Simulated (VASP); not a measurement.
# TiSi18N24 (a cell with a defect) (Ti interstitial hop between voids) in VASP: single point with PBE

Aim: the single point of TiSi18N24 (a cell with a defect) (Ti interstitial hop between voids) with PBE.

Program: VASP 6.6.1. These are calculated values, not measurements. Logs are shortened: lines on timing, memory, paths and dates and some standing lists are left out, and cuts for length are marked.

### 1 The cell of the first run

The cell holds a defect, 43 atoms: a = 7.663 Å, b = 7.663 Å, c = 8.778 Å, α = 90.00°, β = 90.00°, γ = 120.00°.

### 2 Single point, PBE

File INCAR:

```
PREC = Accurate
ENCUT = 520
EDIFF = 1E-7
ISMEAR = -1
SIGMA = 0.01
LREAL = Auto
LASPH = T
NELM = 100
ALGO = Normal
ISIF = 2
LWAVE = F
LCHARG = T
GGA = PE
LELF = T
LVHAR = T
NBANDS = 129
NELECT = 202.0
```

File KPOINTS:

```
Automatic mesh
0
Gamma
  1 1 1
  0.25 0.25 0.25
```

File POSCAR:

```
TiSi18N24
1.0
    7.6633883300      0.0000000000      0.0000000000
   -3.8316941700      6.6366889800      0.0000000000
    0.0000000000      0.0000000000      8.7784169900
Si N Ti
18 24 1
Direct
    0.2295589172      0.8233922090      0.2484708806
    0.4055998089      0.2306475420      0.0822606172
    0.8231103488      0.5918202603      0.0826326661
    0.1755511388      0.4067121434      0.2483529778
    0.5922552114      0.7690774745      0.2487118124
    0.7672251612      0.1747032298      0.0825325341
    0.2348993444      0.8259962184      0.5872665887
    0.4086806500      0.2353649545      0.4140309129
    0.8253263097      0.5898260430      0.4145739493
    0.1726796344      0.4091433256      0.5871129164
    0.5893195467      0.7635887436      0.5876690531
    0.7631029748      0.1729424120      0.4144005695
    0.2307722570      0.8242284694      0.9191628752
    0.4057483709      0.2298566355      0.7529772176
    0.8224695194      0.5922401987      0.7533365079
    0.1748718863      0.4070951657      0.9190695782
    0.5924022785      0.7682749659      0.9194358173
    0.7684362250      0.1755464213      0.7532162128
    0.3327659922      0.6666810835      0.2556688754
    0.6650108697      0.3321362515      0.0832817581
    0.9680375101      0.6647921898      0.2500215019
    0.2975583074      0.9693633406      0.0848785152
    0.6695441545      0.7000644469      0.0852788152
    0.3321447420      0.3024354473      0.2496919436
    0.0298173994      0.3299530845      0.0847877244
    0.6964056540      0.0295334015      0.2500972559
    0.3325323234      0.6666125252      0.5818811075
    0.6654625524      0.3323250504      0.4197083602
    0.9685618036      0.6848357688      0.5831499012
    0.2814714811      0.9697225558      0.4187221915
    0.6850293224      0.7153023163      0.4193352861
    0.3130087805      0.2836747369      0.5823657051
    0.0294350973      0.3140677537      0.4185623677
    0.7164449609      0.0292314437      0.5829920139
    0.3329903569      0.6667928862      0.9184077276
    0.6652546055      0.3322703545      0.7459921313
    0.9681755051      0.6690144760      0.9169193044
    0.3016161590      0.9693933254      0.7515820913
    0.6658452890      0.6964843484      0.7519933272
    0.3284203346      0.2988256653      0.9164030382
    0.0299735628      0.3341485501      0.7516703761
    0.7005220790      0.0295855359      0.9168006042
   -0.0010132369     -0.0005227004      0.5009028399
```

Potentials or basis: VASP PAW PBE potentials, release 64 (Si, N, Ti_sv).

Started as:

```sh
$ cat potpaw_PBE.64/Si/POTCAR potpaw_PBE.64/N/POTCAR potpaw_PBE.64/Ti_sv/POTCAR > POTCAR
$ mpirun -np 1 vasp_std > vasp.out
```

OUTCAR:

```text
PREC = Accurate
   ENCUT = 520
   EDIFF = 1E-7
   ISMEAR = -1
   LREAL = Auto
   LASPH = T
   NELM = 100
   ISIF = 2
   GGA = PE
   NELECT = 202.0

 ion  position               nearest neighbor table
   1  0.230  0.823  0.248-  22 1.73  19 1.74  21 1.75  30 1.79  13 2.89   7 2.97   4 3.01   5 3.01
                             9 3.06   3 3.07   2 3.08   8 3.10
   2  0.406  0.231  0.082-  20 1.74  22 1.74  40 1.75  24 1.76  14 2.89   8 2.91   3 3.01   6 3.01
                            13 3.06  16 3.07   4 3.07   1 3.08
   3  0.823  0.592  0.083-  20 1.74  37 1.74  23 1.75  21 1.76  15 2.89   9 2.91   6 3.01   2 3.01
                            17 3.07  13 3.07   1 3.07   5 3.08
   4  0.176  0.407  0.248-  25 1.73  19 1.74  24 1.74  33 1.79  16 2.89  10 2.97   5 3.01   1 3.01
                             8 3.06   2 3.07   6 3.08  12 3.11
   5  0.592  0.769  0.249-  23 1.73  19 1.74  26 1.74  31 1.79  17 2.89  11 2.98   4 3.01   1 3.01
                            12 3.06   6 3.07   3 3.08   9 3.11
   6  0.767  0.175  0.083-  20 1.74  42 1.75  25 1.75  26 1.76  18 2.89  12 2.91   3 3.01   2 3.01
                            17 3.06   5 3.07  16 3.07   4 3.08
   7  0.235  0.826  0.587-  27 1.72  38 1.73  29 1.77  30 1.77  43 2.83  13 2.91   1 2.97  11 2.98
                            10 2.98  14 3.06  15 3.11   9 3.12   8 3.12
   8  0.409  0.235  0.414-  28 1.72  24 1.73  30 1.76  32 1.77  43 2.83   2 2.91  14 2.98   9 2.98
                            12 2.98   4 3.06   1 3.10   7 3.12  10 3.12
   9  0.825  0.590  0.415-  28 1.73  21 1.73  31 1.77  29 1.77  43 2.83   3 2.91  15 2.97   8 2.98
                            12 2.99   1 3.06   5 3.11   7 3.12  11 3.12
  10  0.173  0.409  0.587-  27 1.73  41 1.73  32 1.77  33 1.77  43 2.83  16 2.91   4 2.97  11 2.98
                             7 2.98  18 3.06  14 3.11  12 3.12   8 3.12
  11  0.589  0.764  0.588-  27 1.72  39 1.73  34 1.76  31 1.77  43 2.83  17 2.91   5 2.98  10 2.98
                             7 2.98  15 3.06  18 3.10  12 3.12   9 3.12
[... 36 lines left out ...]
  41  0.030  0.334  0.752-  10 1.73  18 1.75  16 1.76
  42  0.701  0.030  0.917-  18 1.73  17 1.74   6 1.75
  43  0.999  0.999  0.501-   7 2.83  12 2.83  10 2.83   9 2.83  11 2.83   8 2.83

  LATTYP: Found a hexagonal cell.
 ALAT       =     7.6633883300
 C/A-ratio  =     1.1455007383

  Lattice vectors:

 A1 = (   7.6633883300,   0.0000000000,   0.0000000000)
 A2 = (  -3.8316941700,   6.6366889800,   0.0000000000)
 A3 = (   0.0000000000,   0.0000000000,   8.7784169900)

Analysis of symmetry for initial positions (statically):
=====================================================================
 Subroutine PRICEL returns:
 Original cell was already a primitive cell.

 Routine SETGRP: Setting up the symmetry group for a
 hexagonal supercell.

 Subroutine GETGRP returns: Found  1 space group operations
 (whereof  1 operations were pure point group operations)
 out of a pool of 24 trial point group operations.

The static configuration has the point symmetry C_1 .

Analysis of symmetry for dynamics (positions and initial velocities):
=====================================================================
 Subroutine PRICEL returns:
 Original cell was already a primitive cell.

 Routine SETGRP: Setting up the symmetry group for a
 hexagonal supercell.

 Subroutine GETGRP returns: Found  1 space group operations
 (whereof  1 operations were pure point group operations)
 out of a pool of 24 trial point group operations.

The dynamic configuration has the point symmetry C_1 .

 Subroutine INISYM returns: Found  1 space group operations
 (whereof  1 operations are pure point group operations),
 and found     1 'primitive' translations

----------------------------------------------------------------------------------------

                                     Primitive cell

  volume of cell :     446.4661

  direct lattice vectors                    reciprocal lattice vectors
     7.663388330  0.000000000  0.000000000     0.130490582  0.075338772  0.000000000
    -3.831694170  6.636688980  0.000000000     0.000000000  0.150677545  0.000000000
     0.000000000  0.000000000  8.778416990     0.000000000  0.000000000  0.113915755

  length of vectors
     7.663388330  7.663388339  8.778416990     0.150677545  0.150677545  0.113915755

  position of ions in fractional coordinates (direct lattice)
     0.229558917  0.823392209  0.248470881
     0.405599809  0.230647542  0.082260617
     0.823110349  0.591820260  0.082632666
     0.175551139  0.406712143  0.248352978
     0.592255211  0.769077475  0.248711812
     0.767225161  0.174703230  0.082532534
[... 35 lines left out ...]
     0.700522079  0.029585536  0.916800604
     0.998986763  0.999477300  0.500902840

  ion indices of the primitive-cell ions
   primitive index   ion index
                 1           1
                 2           2
                 3           3
                 4           4
                 5           5
                 6           6
[... 35 lines left out ...]
                42          42
                43          43

----------------------------------------------------------------------------------------

 KPOINTS: Automatic mesh

Automatic generation of k-mesh.
 Grid dimensions read from file:
 generate k-points for:    1    1    1

 Generating k-lattice:

  Cartesian coordinates                     Fractional coordinates (reciprocal lattice)
     0.130490582  0.075338772  0.000000000     1.000000000  0.000000000  0.000000000
     0.000000000  0.150677545  0.000000000     0.000000000  1.000000000  0.000000000
     0.000000000  0.000000000  0.113915755     0.000000000  0.000000000  1.000000000

  Length of vectors
     0.150677545  0.150677545  0.113915755

  Shift w.r.t. Gamma in fractional coordinates (k-lattice)
     0.250000000  0.250000000  0.250000000

 Subroutine IBZKPT returns following result:
 ===========================================

 Found      6 irreducible k-points:

 Following reciprocal coordinates:
            Coordinates               Weight
  0.250000  0.250000  0.250000      2.000000
 -0.250000  0.500000  0.250000      2.000000
  0.500000  0.250000  0.250000      2.000000
 -0.250000 -0.250000  0.250000      2.000000
  0.250000  0.500000  0.250000      2.000000
  0.500000 -0.250000  0.250000      2.000000
   k-points           NKPTS =      6   k-points in BZ     NKDIM =      6   number of bands    NBANDS=    129
   number of dos      NEDOS =    301   number of ions     NIONS =     43
   total plane-waves  NPLWV = 252000
   dimension x,y,z NGX =    60 NGY =   60 NGZ =   70
   dimension x,y,z NGXF=   120 NGYF=  120 NGZF=  140
   ions per type =              18  24   1
   NGX,Y,Z   is equivalent  to a cutoff of  13.02, 13.02, 13.26 a.u.
   NGXF,Y,Z  is equivalent  to a cutoff of  26.03, 26.03, 26.51 a.u.
 SYSTEM =  unknown system
   PREC   = accura    normal or accurate (medium, high low for compatibility)
   ISTART =      0    job   : 0-new  1-cont  2-samecut
   ICHARG =      2    charge: 1-file 2-atom 10-const
   ISPIN  =      1    spin polarized calculation?
   LNONCOLLINEAR =      F non collinear calculations
   LSORBIT =      F    spin-orbit coupling
   LASPH  =      T    aspherical Exc in radial PAW
   ENCUT  =  520.0 eV  38.22 Ry    6.18 a.u.  14.25 14.25 16.32*2*pi/ulx,y,z
   NELM   =    100;   NELMIN=  2; NELMDL= -5     # of ELM steps
   EDIFF  = 0.1E-06   stopping-criterion for ELM
   LREAL  =      T    real-space projection
   EDIFFG = 0.1E-05   stopping-criterion for IOM
   NSW    =      0    number of steps for IOM
   IBRION =     -1    ionic relax: 0-MD 1-quasi-New 2-CG
   NFREE  =      0    steps in history (QN), initial steepest desc. (CG)
   ISIF   =      2    stress and relaxation
   ISYM   =      2    0-nonsym 1-usesym 2-fastsym
   POTIM  = 0.5000    time-step for ionic-motion
   TEBEG  =    0.0;   TEEND  =   0.0 temperature during run
   PSTRESS=    0.0 pullay stress
   NELECT =     202.0000    total number of electrons
   NUPDOWN=      -1.0000    fix difference up-down
   EMIN   =  10.00;   EMAX   =-10.00  energy-range for DOS
   EFERMI =   0.00;   METHOD = LEGACY
   ISMEAR =    -1;   SIGMA  =   0.01  broadening in eV -4-tet -1-fermi 0-gaus
   EFERMI_NEDOS =   21; number of points for ismear=-14 and -15
   IALGO  =     38    algorithm
   IMIX   =      4    mixing-type and parameters
     AMIX     =   0.40;   BMIX     =  1.00
     AMIX_MAG =   1.60;   BMIX_MAG =  1.00
  volume/ion in A,a.u.               =      10.38        70.07
  Fermi-wavevector in a.u.,A,eV,Ry     =   1.256789  2.374987 21.490663  1.579519
  Thomas-Fermi vector in A             =   2.390480
   LORBIT       =      0    0 simple, 1 ext, 2 COOP (PROOUT), +10 PAW based schemes
   GGA     = PE    functional components
   LHFCALC =     F    Hartree Fock is set to
   AEXX    =    0.0000 exact exchange contribution
   IVDW    =     0    specifies the selected vdW correction
   LEPSILON=     F    determine dielectric tensor
   LRPA    =     F    only Hartree local field effects (RPA)
 non-spin polarized calculation
  energy-cutoff  :      520.00
  volume of cell :      446.47
 maximum number of plane-waves:     12026
 NGX is ok and might be reduce to    60
   NGX = 29   NGY = 29   NGZ = 33

 number of electron     201.9999989 magnetization

 Free energy of the ion-electron system (eV)
  ---------------------------------------------------
  ext. energy  EPLUGINS =         0.00000000
  ---------------------------------------------------
  free energy    TOTEN  =      -366.38398872 eV

  energy without entropy =     -366.37039268  energy(sigma->0) =     -366.37719070

 E-fermi :   8.9257     XC(G=0): -10.9126

 val. band max:        8.9076273796   @ k =   0.5000  -0.2500   0.2500
 cond. band min:       8.9437455132   @ k =   0.5000  -0.2500   0.2500
 fundamental gap:      0.0361181336
 Fermi energy:         8.9256835753

 k-point     1 :       0.2500    0.2500    0.2500
  band No.  band energies     occupation
      1     -48.7900      2.00000
      2     -25.2114      2.00000
      3     -25.0697      2.00000
      4     -25.0629      2.00000
      5     -10.6663      2.00000
      6     -10.1993      2.00000
[... 685 lines left out ...]
    112      12.3712      0.00000
    113      12.5125      0.00000
 [bands above 113 left out]

------------------------ aborting loop because EDIFF is reached ----------------------------------------

  FORCE on cell =-STRESS in cart. coord.  units (eV):
  Direction    XX          YY          ZZ          XY          YZ          ZX
  --------------------------------------------------------------------------------------
  -------------------------------------------------------------------------------------
  Total      -18.8754872    -18.1347567    -18.4104990     -0.2341459      0.2616830     -0.0940605
  in kB      -67.7361091    -65.0779419    -66.0674641     -0.8402502      0.9390691     -0.3375433
  external PRESSURE =     -66.2938383 kB  Pullay stress =       0.0000000 kB

 VOLUME and BASIS-vectors are now :
 -----------------------------------------------------------------------------
  energy-cutoff  :      520.00
  volume of cell :      446.47
      direct lattice vectors                 reciprocal lattice vectors
     7.663388330  0.000000000  0.000000000     0.130490582  0.075338772  0.000000000
    -3.831694170  6.636688980  0.000000000     0.000000000  0.150677545  0.000000000
     0.000000000  0.000000000  8.778416990     0.000000000  0.000000000  0.113915755

 POSITION                                       TOTAL-FORCE (eV/Angst)
 -----------------------------------------------------------------------------------
     -1.39579      5.46460      2.18118        -0.071584     -0.087278     -0.002748
      2.22450      1.53074      0.72212        -0.041964      0.095378     -0.010958
      4.04014      3.92773      0.72538        -0.000594     -0.015873     -0.004908
     -0.21308      2.69922      2.18015        -0.018203      0.026837     -0.011055
      1.59181      5.10413      2.18330         0.069418     -0.095855      0.017073
      5.21013      1.15945      0.72450         0.092761      0.100751      0.007532
[... 35 lines left out ...]
      5.25501      0.19635      8.04806        -0.027938      0.077766     -0.007080
      3.82593      6.63322      4.39713         0.000764     -0.002264      0.016514
 -----------------------------------------------------------------------------------
    total drift:                               -0.002003     -0.006180      0.020137

  FREE ENERGIE OF THE ION-ELECTRON SYSTEM (eV)
  ---------------------------------------------------
  free  energy   TOTEN  =      -366.3839887224 eV

  energy  without entropy=     -366.3703926843  energy(sigma->0) =     -366.37719070
```

Wall time 14 min (1 thread of Intel Xeon 6975P-C (Granite Rapids), shared host); peak memory 0.66 GiB.

What came out:

```
Free energy   : -366.3840 eV
Largest force : 0.142 eV/Å
```

Forces on the atoms (eV/Å):
```
Si  -0.072 -0.087 -0.003
Si  -0.042  0.095 -0.011
Si  -0.001 -0.016 -0.005
Si  -0.018  0.027 -0.011
Si   0.069 -0.096  0.017
Si   0.093  0.101  0.008
Si  -0.090 -0.055  0.000
Si  -0.070  0.039 -0.007
Si  -0.023 -0.047 -0.005
Si   0.023  0.044  0.009
Si   0.070 -0.042  0.002
Si   0.087  0.055  0.004
Si  -0.090 -0.101 -0.010
Si  -0.068  0.097 -0.018
Si   0.018 -0.031  0.012
Si   0.003  0.017  0.002
Si   0.040 -0.092  0.006
Si   0.073  0.091  0.005
N   -0.047 -0.010 -0.004
N    0.035  0.003  0.002
N    0.100  0.097  0.015
N    0.025 -0.081  0.010
N   -0.020  0.017 -0.015
N    0.035  0.010  0.020
N   -0.101 -0.097  0.011
N   -0.036  0.082 -0.009
N   -0.014 -0.017 -0.004
N    0.016  0.020  0.008
N    0.070  0.089 -0.031
N    0.063 -0.071  0.003
N   -0.010  0.028 -0.059
N    0.007 -0.027  0.058
N   -0.070 -0.086  0.026
N   -0.059  0.069 -0.011
N   -0.035 -0.003 -0.004
N    0.043  0.010  0.005
N    0.102  0.097 -0.014
N    0.035 -0.082  0.009
N   -0.036 -0.008 -0.021
N    0.020 -0.016  0.018
N   -0.101 -0.097 -0.017
N   -0.028  0.078 -0.007
Ti   0.001 -0.002  0.017
```

Levels at points of the mesh, in eV from the Fermi level:
| k point | band 97 | band 98 | band 99 | band 100 | band 101 | band 102 | band 103 | band 104 | band 105 | band 106 |
| --- | --- | --- | --- | --- | --- | --- | --- | --- | --- | --- |
| (0.25, 0.25, 0.25) | -2.71 | -2.46 | -2.39 | -2.27 | -0.02 | 0.02 | 0.36 | 1.70 | 1.80 | 2.91 |

Caveat: the k points lie up to 0.95 Å⁻¹ apart; the cell carries a net charge on a neutralising background, which shifts energy and pressure; the cell is charged against a uniform background, so pressure and absolute levels hang on convention.
